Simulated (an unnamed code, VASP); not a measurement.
## Two plane-wave programs on Pb

The input INCAR:

```
PREC = Accurate
ENCUT = 520
EDIFF = 1E-6
ISMEAR = 0
SIGMA = 0.1
LREAL = False
LASPH = True
NELM = 100
ALGO = Normal
ISIF = 2
LWAVE = False
LCHARG = False
GGA = PS
NBANDS = 36
```

Contents of KPOINTS:

```
regular mesh
0
Gamma
  10 10 10
```

The input POSCAR:

```
Pb
1.0
    0.0000000000      3.1808992653      5.4614533303
    2.8579224512      0.0000000000      5.4614533303
    2.8579224512      3.1808992653      0.0000000000
Pb
4
Direct
    0.7421574957      0.2578425043      0.7421574957
    0.2578425043      0.7421574957      0.2578425043
    0.7832284186      0.7832284186      0.2167715814
    0.2167715814      0.2167715814      0.7832284186
```

Input for the unnamed code:

```yaml
crystal:
  lattice:
    - [0.0, 3.1808992653, 5.4614533303]
    - [2.8579224512, 0.0, 5.4614533303]
    - [2.8579224512, 3.1808992653, 0.0]
  atoms:
    - { symbol: Pb, position: [0.7421574957, 0.2578425043, 0.7421574957] }
    - { symbol: Pb, position: [0.2578425043, 0.7421574957, 0.2578425043] }
    - { symbol: Pb, position: [0.7832284186, 0.7832284186, 0.2167715814] }
    - { symbol: Pb, position: [0.2167715814, 0.2167715814, 0.7832284186] }
basis:
  ecutwfc: 420
kpoints:
  mp_grid: { grid: [10, 10, 10] }
hamiltonian:
  xc: pbesol
scf:
  occupations: { method: gaussian, width: 0.1 }
output:
  forces: true
  stress: true
  eigenvalues: true
```

Alike in both runs: task single point; functional PBEsol; k mesh 10 × 10 × 10; occupations gaussian, width 0.1 eV; no spin polarisation.

```csv
,VASP,unnamed code
version,VASP 6.6.1,unnamed code
potentials or method,"VASP PAW PBE potentials, release 64 (Pb_d)","scalar-relativistic, plane waves, PAW"
plane-wave cutoff (eV),520,420
valence electrons in the cell,56,56
```

```csv
,VASP,unnamed code,unnamed code less VASP
gap on the k mesh at the Fermi level (eV),none,none,-
pressure (GPa),19.2,19.3,+0.12
"traceless stress, the component that is largest in VASP (GPa)",-3.31,-3.32,-0.011
rms of the force components (eV/Å),0.767,0.766,-0.0009
```

VASP's potentials were made for PBE, not for PBEsol. Atom by atom the forces differ by 0.001 eV/Å (rms over components). A gap of «none» marks a metal or a gap that the smearing closes.

Neither program's run includes spin-orbit coupling.

Time and hardware:

|  | unnamed code | VASP |
| --- | --- | --- |
| wall time | 58 s | not given |
| run on | 1 thread | 1 core |
| processor | not recorded | Intel Xeon 6975P-C (Granite Rapids) |
| launch command | `dft run input.yaml --threads 1 --pin off --max-ram 1331MiB --backend cpu --events-out ev --progress --plain --runs-dir out` | `mpirun -np 1 vasp_std > vasp.out` |

Each time is that of a single run on a shared host, so it is rough. A run may also have computed things that aren't shown. The unnamed code was a development build.
